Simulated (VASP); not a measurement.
# H3W8C9 in VASP: notebook

The runs below take H3W8C9 through single point, with LDA.

Everything below comes from runs of VASP 6.6.1. Logs are shortened: lines on timing, memory, paths and dates and some standing lists are left out, and cuts for length are marked.

## Step 1: The cell of the first run

The cell holds a slab with vacuum, 20 atoms: a = 5.716 Å, b = 5.610 Å, c = 16.125 Å, α = 90.00°, β = 90.00°, γ = 90.00°.

## Step 2: Single point, LDA

INCAR reads:

```
SYSTEM = H3W8C9
PREC = Accurate ; ENCUT = 520
EDIFF = 1E-6 ; ISMEAR = 0
SIGMA = 0.1 ; LREAL = Auto
LASPH = .TRUE. ; NELM = 80
ALGO = Normal ; ISIF = 2
LWAVE = .FALSE. ; LCHARG = .FALSE.
GGA = CA ; NBANDS = 92
```

KPOINTS reads:

```
Automatic mesh
0
G
  4 5 1
  0 0 0
```

POSCAR reads:

```
H3W8C9
1.0
    5.7156600000      0.0000000000      0.0000000000
    0.0000000000      5.6104000000      0.0000000000
    0.0000000000      0.0000000000     16.1249220000
W C H
8 9 3
Direct
    0.0000000000      0.0000000000      0.0620158000
    0.2490096398     -0.0007925426      0.2072212794
    0.0000000000      0.5000000000      0.0620158000
    0.2563183507      0.5032954153      0.2137091059
    0.5000000000      0.0000000000      0.0620158000
    0.7520780234      0.0006256736      0.2098187474
    0.5000000000      0.5000000000      0.0620158000
    0.7513924392      0.4987980251      0.2116789210
    0.0146953263      0.2506144306      0.1513351053
    0.2063727878      0.2447381395      0.3097345709
   -0.0052578403      0.7476025363      0.1596885095
    0.3446005144      0.8053937119      0.3283642760
    0.5088977246      0.2524884610      0.1599455904
    0.9784074803      0.2467612925      0.2783723967
    0.4942167617      0.7496581695      0.1521625695
    0.5481260565      0.7578074471      0.2818941889
    0.3099978525      0.0584431302      0.3673112637
    0.2578263434     -0.3415103834      0.3624103908
    0.4842515232      0.1176589659      0.3882725241
    0.1970397588      0.0383561813      0.4222446498
```

Potentials or basis: VASP PAW LDA potentials, release 64 (W_sv, C, H).

On the command line:

```console
$ cat potpaw_LDA.64/W_sv/POTCAR potpaw_LDA.64/C/POTCAR potpaw_LDA.64/H/POTCAR > POTCAR
$ mpirun -np 1 vasp_std > vasp.out
```

OUTCAR:

```text
SYSTEM = H3W8C9
   PREC = Accurate
   ENCUT = 520
   EDIFF = 1E-6
   ISMEAR = 0
   LREAL = Auto
   LASPH = .TRUE.
   NELM = 80
   ISIF = 2
   GGA = CA

 ion  position               nearest neighbor table
   1  0.000  0.000  0.062-   9 2.01  11 2.12   2 2.74   6 2.77   3 2.81   3 2.81   5 2.86   5 2.86

   2  0.249  0.999  0.207-   9 2.14  10 2.17  11 2.17  15 2.17  13 2.19  12 2.30  14 2.37  16 2.49
                            17 2.63   1 2.74   5 2.75   4 2.78   4 2.83   6 2.84   6 2.88
   3  0.000  0.500  0.062-   9 2.01  11 2.10   8 2.80   1 2.81   1 2.81   4 2.85   7 2.86   7 2.86

   4  0.256  0.503  0.214-  10 2.14  15 2.18  13 2.19  11 2.21   9 2.22  14 2.38  16 2.46  12 2.56
                             2 2.78   7 2.81   8 2.83   2 2.83   3 2.85   8 2.89
   5  0.500  0.000  0.062-  15 2.02  13 2.12   2 2.75   6 2.78   7 2.81   7 2.81   1 2.86   1 2.86

   6  0.752  0.001  0.210-  16 2.14  13 2.14  11 2.14  14 2.19  15 2.24   9 2.26   1 2.77   5 2.78
                             8 2.80   8 2.82   2 2.84   2 2.88
   7  0.500  0.500  0.062-  15 2.02  13 2.10   5 2.81   5 2.81   8 2.81   4 2.81   3 2.86   3 2.86

   8  0.751  0.499  0.212-  13 2.13  11 2.14  16 2.18  14 2.20  15 2.25   9 2.27   6 2.80   3 2.80
                             7 2.81   6 2.82   4 2.83   4 2.89
   9  0.015  0.251  0.151-   3 2.01   1 2.01  14 2.06   2 2.14   4 2.22   6 2.26   8 2.27
  10  0.206  0.245  0.310-  14 1.40  17 1.52   4 2.14   2 2.17
  11  0.995  0.748  0.160-   3 2.10   1 2.12   8 2.14   6 2.14   2 2.17   4 2.21
  12  0.345  0.805  0.328-  18 1.11  16 1.41  17 1.56   2 2.30   4 2.56
  13  0.509  0.252  0.160-   7 2.10   5 2.12   8 2.13   6 2.14   2 2.19   4 2.19
  14  0.978  0.247  0.278-  10 1.40   9 2.06   6 2.19   8 2.20   2 2.37   4 2.38
  15  0.494  0.750  0.152-   7 2.02   5 2.02   2 2.17   4 2.18   6 2.24   8 2.25
  16  0.548  0.758  0.282-  12 1.41   6 2.14   8 2.18   4 2.46   2 2.49
  17  0.310  0.058  0.367-  20 1.10  19 1.10  10 1.52  12 1.56   2 2.63
  18  0.258  0.658  0.362-  12 1.11
  19  0.484  0.118  0.388-  17 1.10
  20  0.197  0.038  0.422-  17 1.10

  LATTYP: Found a simple orthorhombic cell.
 ALAT       =     5.6104000000
 B/A-ratio  =     1.0187615856
 C/A-ratio  =     2.8741127192

  Lattice vectors:

 A1 = (   0.0000000000,  -5.6104000000,   0.0000000000)
 A2 = (   5.7156600000,   0.0000000000,   0.0000000000)
 A3 = (   0.0000000000,   0.0000000000,  16.1249220000)

Analysis of symmetry for initial positions (statically):
=====================================================================
 Subroutine PRICEL returns:
 Original cell was already a primitive cell.

 Routine SETGRP: Setting up the symmetry group for a
 simple orthorhombic supercell.

 Subroutine GETGRP returns: Found  1 space group operations
 (whereof  1 operations were pure point group operations)
 out of a pool of  8 trial point group operations.

The static configuration has the point symmetry C_1 .

Analysis of symmetry for dynamics (positions and initial velocities):
=====================================================================
 Subroutine PRICEL returns:
 Original cell was already a primitive cell.

 Routine SETGRP: Setting up the symmetry group for a
 simple orthorhombic supercell.

 Subroutine GETGRP returns: Found  1 space group operations
 (whereof  1 operations were pure point group operations)
 out of a pool of  8 trial point group operations.

The dynamic configuration has the point symmetry C_1 .

 Subroutine INISYM returns: Found  1 space group operations
 (whereof  1 operations are pure point group operations),
 and found     1 'primitive' translations

----------------------------------------------------------------------------------------

                                     Primitive cell

  volume of cell :     517.0801

  direct lattice vectors                    reciprocal lattice vectors
     5.715660000  0.000000000  0.000000000     0.174957923  0.000000000  0.000000000
     0.000000000  5.610400000  0.000000000     0.000000000  0.178240411  0.000000000
     0.000000000  0.000000000 16.124922000     0.000000000  0.000000000  0.062015804

  length of vectors
     5.715660000  5.610400000 16.124922000     0.174957923  0.178240411  0.062015804

  position of ions in fractional coordinates (direct lattice)
     0.000000000  0.000000000  0.062015800
     0.249009640  0.999207457  0.207221279
     0.000000000  0.500000000  0.062015800
     0.256318351  0.503295415  0.213709106
     0.500000000  0.000000000  0.062015800
     0.752078023  0.000625674  0.209818747
[... 12 lines left out ...]
     0.484251523  0.117658966  0.388272524
     0.197039759  0.038356181  0.422244650

  ion indices of the primitive-cell ions
   primitive index   ion index
                 1           1
                 2           2
                 3           3
                 4           4
                 5           5
                 6           6
[... 12 lines left out ...]
                19          19
                20          20

----------------------------------------------------------------------------------------

 KPOINTS: Automatic mesh

Automatic generation of k-mesh.
 Grid dimensions read from file:
 generate k-points for:    4    5    1

 Generating k-lattice:

  Cartesian coordinates                     Fractional coordinates (reciprocal lattice)
     0.043739481  0.000000000  0.000000000     0.250000000  0.000000000  0.000000000
     0.000000000  0.035648082  0.000000000     0.000000000  0.200000000  0.000000000
     0.000000000  0.000000000  0.062015804     0.000000000  0.000000000  1.000000000

  Length of vectors
     0.043739481  0.035648082  0.062015804

  Shift w.r.t. Gamma in fractional coordinates (k-lattice)
     0.000000000  0.000000000  0.000000000

 Subroutine IBZKPT returns following result:
 ===========================================

 Found     11 irreducible k-points:

 Following reciprocal coordinates:
            Coordinates               Weight
  0.000000  0.000000  0.000000      1.000000
  0.250000  0.000000  0.000000      2.000000
  0.500000  0.000000  0.000000      1.000000
  0.000000  0.200000  0.000000      2.000000
  0.250000  0.200000  0.000000      2.000000
 -0.250000  0.200000  0.000000      2.000000
  0.500000  0.200000  0.000000      2.000000
  0.000000  0.400000  0.000000      2.000000
  0.250000  0.400000  0.000000      2.000000
 -0.250000  0.400000  0.000000      2.000000
  0.500000  0.400000  0.000000      2.000000
   k-points           NKPTS =     11   k-points in BZ     NKDIM =     11   number of bands    NBANDS=     92
   number of dos      NEDOS =    301   number of ions     NIONS =     20
   total plane-waves  NPLWV = 241920
   dimension x,y,z NGX =    48 NGY =   42 NGZ =  120
   dimension x,y,z NGXF=    96 NGYF=   84 NGZF=  240
   ions per type =               8   9   3
   NGX,Y,Z   is equivalent  to a cutoff of  13.96, 12.45, 12.37 a.u.
   NGXF,Y,Z  is equivalent  to a cutoff of  27.92, 24.89, 24.74 a.u.
 SYSTEM =  H3W8C9
   PREC   = accura    normal or accurate (medium, high low for compatibility)
   ISTART =      0    job   : 0-new  1-cont  2-samecut
   ICHARG =      2    charge: 1-file 2-atom 10-const
   ISPIN  =      1    spin polarized calculation?
   LNONCOLLINEAR =      F non collinear calculations
   LSORBIT =      F    spin-orbit coupling
   LASPH  =      T    aspherical Exc in radial PAW
   ENCUT  =  520.0 eV  38.22 Ry    6.18 a.u.  10.63 10.43 29.98*2*pi/ulx,y,z
   NELM   =     80;   NELMIN=  2; NELMDL= -5     # of ELM steps
   EDIFF  = 0.1E-05   stopping-criterion for ELM
   LREAL  =      T    real-space projection
   EDIFFG = 0.1E-04   stopping-criterion for IOM
   NSW    =      0    number of steps for IOM
   IBRION =     -1    ionic relax: 0-MD 1-quasi-New 2-CG
   NFREE  =      0    steps in history (QN), initial steepest desc. (CG)
   ISIF   =      2    stress and relaxation
   ISYM   =      2    0-nonsym 1-usesym 2-fastsym
   POTIM  = 0.5000    time-step for ionic-motion
   TEBEG  =    0.0;   TEEND  =   0.0 temperature during run
   PSTRESS=    0.0 pullay stress
   NELECT =     151.0000    total number of electrons
   NUPDOWN=      -1.0000    fix difference up-down
   EMIN   =  10.00;   EMAX   =-10.00  energy-range for DOS
   EFERMI =   0.00;   METHOD = LEGACY
   ISMEAR =     0;   SIGMA  =   0.10  broadening in eV -4-tet -1-fermi 0-gaus
   EFERMI_NEDOS =   21; number of points for ismear=-14 and -15
   IALGO  =     38    algorithm
   IMIX   =      4    mixing-type and parameters
     AMIX     =   0.40;   BMIX     =  1.00
     AMIX_MAG =   1.60;   BMIX_MAG =  1.00
  volume/ion in A,a.u.               =      25.85       174.47
  Fermi-wavevector in a.u.,A,eV,Ry     =   1.086128  2.052485 16.050454  1.179675
  Thomas-Fermi vector in A             =   2.222258
   LORBIT       =      0    0 simple, 1 ext, 2 COOP (PROOUT), +10 PAW based schemes
   GGA     = CA    functional components
   LHFCALC =     F    Hartree Fock is set to
   AEXX    =    0.0000 exact exchange contribution
   IVDW    =     0    specifies the selected vdW correction
   LEPSILON=     F    determine dielectric tensor
   LRPA    =     F    only Hartree local field effects (RPA)
 non-spin polarized calculation
 Gauss-broadening in eV      SIGMA  =   0.10
  energy-cutoff  :      520.00
  volume of cell :      517.08
 maximum number of plane-waves:     13975
 NGX is ok and might be reduce to    48

 number of electron     150.9999977 magnetization

 Free energy of the ion-electron system (eV)
  ---------------------------------------------------
  ext. energy  EPLUGINS =         0.00000000
  ---------------------------------------------------
  free energy    TOTEN  =      -198.70466994 eV

  energy without entropy =     -198.66474506  energy(sigma->0) =     -198.68470750

 E-fermi :   1.1442     XC(G=0):  -6.2047

 val. band max:        1.1277222539   @ k =   0.5000   0.4000   0.0000
 cond. band min:       1.1466473318   @ k =   0.2500   0.0000   0.0000
 fundamental gap:      0.0189250779
 Fermi energy:         1.1442485951

 k-point     1 :       0.0000    0.0000    0.0000
  band No.  band energies     occupation
      1     -73.1793      2.00000
      2     -72.9710      2.00000
      3     -72.9525      2.00000
      4     -72.8237      2.00000
      5     -72.7343      2.00000
      6     -72.6692      2.00000
[... 979 lines left out ...]
     86       2.3202      0.00000
     87       2.8220      0.00000
 [bands above 87 left out]

------------------------ aborting loop because EDIFF is reached ----------------------------------------

  FORCE on cell =-STRESS in cart. coord.  units (eV):
  Direction    XX          YY          ZZ          XY          YZ          ZX
  --------------------------------------------------------------------------------------
  -------------------------------------------------------------------------------------
  Total      -13.7759384     -4.1014289      1.6043152      1.6269814      0.0327344      0.0572561
  in kB      -42.6848677    -12.7083139      4.9709849      5.0412164      0.1014278      0.1774084
  external PRESSURE =     -16.8073989 kB  Pullay stress =       0.0000000 kB

 VOLUME and BASIS-vectors are now :
 -----------------------------------------------------------------------------
  energy-cutoff  :      520.00
  volume of cell :      517.08
      direct lattice vectors                 reciprocal lattice vectors
     5.715660000  0.000000000  0.000000000     0.174957923  0.000000000  0.000000000
     0.000000000  5.610400000  0.000000000     0.000000000  0.178240411  0.000000000
     0.000000000  0.000000000 16.124922000     0.000000000  0.000000000  0.062015804

 POSITION                                       TOTAL-FORCE (eV/Angst)
 -----------------------------------------------------------------------------------
      0.00000      0.00000      1.00000        -0.021523     -0.518228     -0.411252
      1.42325      5.60595      3.34143        -0.003770     -0.026201      0.041988
      0.00000      2.80520      1.00000         0.013202      0.553270     -0.127556
      1.46503      2.82369      3.44604        -0.004897      0.030425      0.053098
      2.85783      0.00000      1.00000         0.003488      0.422864     -0.182819
      4.29862      0.00351      3.38331        -0.008102     -0.004611      0.074177
[... 12 lines left out ...]
      2.76782      0.66011      6.26086         0.052327      0.012563      0.019631
      1.12621      0.21519      6.80866        -0.032786      0.002105      0.044328
 -----------------------------------------------------------------------------------
    total drift:                                0.000718     -0.000321      0.017482

  FREE ENERGIE OF THE ION-ELECTRON SYSTEM (eV)
  ---------------------------------------------------
  free  energy   TOTEN  =      -198.7046699380 eV

  energy  without entropy=     -198.6647450633  energy(sigma->0) =     -198.68470750
```

Wall time 44 min (1 thread of Intel Xeon 8259CL, shared host); peak memory 0.61 GiB.

What came out:

```
Free energy            : -198.7047 eV
Largest force          : 0.662 eV/Å
Band gap on the k mesh : zero (an odd number of electrons rules out a gap without spin polarisation)
```

Forces in eV/Å, atoms in the order of the input:
```
W   -0.022 -0.518 -0.411
W   -0.004 -0.026  0.042
W    0.013  0.553 -0.128
W   -0.005  0.030  0.053
W    0.003  0.423 -0.183
W   -0.008 -0.005  0.074
W   -0.015 -0.459  0.133
W    0.001  0.006  0.080
C   -0.008  0.004  0.034
C    0.040  0.037  0.104
C    0.014 -0.007  0.006
C    0.001  0.001  0.046
C    0.000 -0.003 -0.003
C   -0.037  0.001  0.039
C    0.005 -0.005  0.033
C    0.040 -0.021  0.006
C   -0.011  0.010 -0.007
H   -0.030 -0.037  0.018
H    0.052  0.013  0.020
H   -0.033  0.002  0.044
```

Caveat: there is no dipole correction, which matters where the two faces differ; spin-orbit coupling is left out, which moves the levels of the heavy elements; an odd number of electrons without spin polarisation forces a metal; a magnetic or distorted state may lie lower.

(Continued in part 2 of 2.)
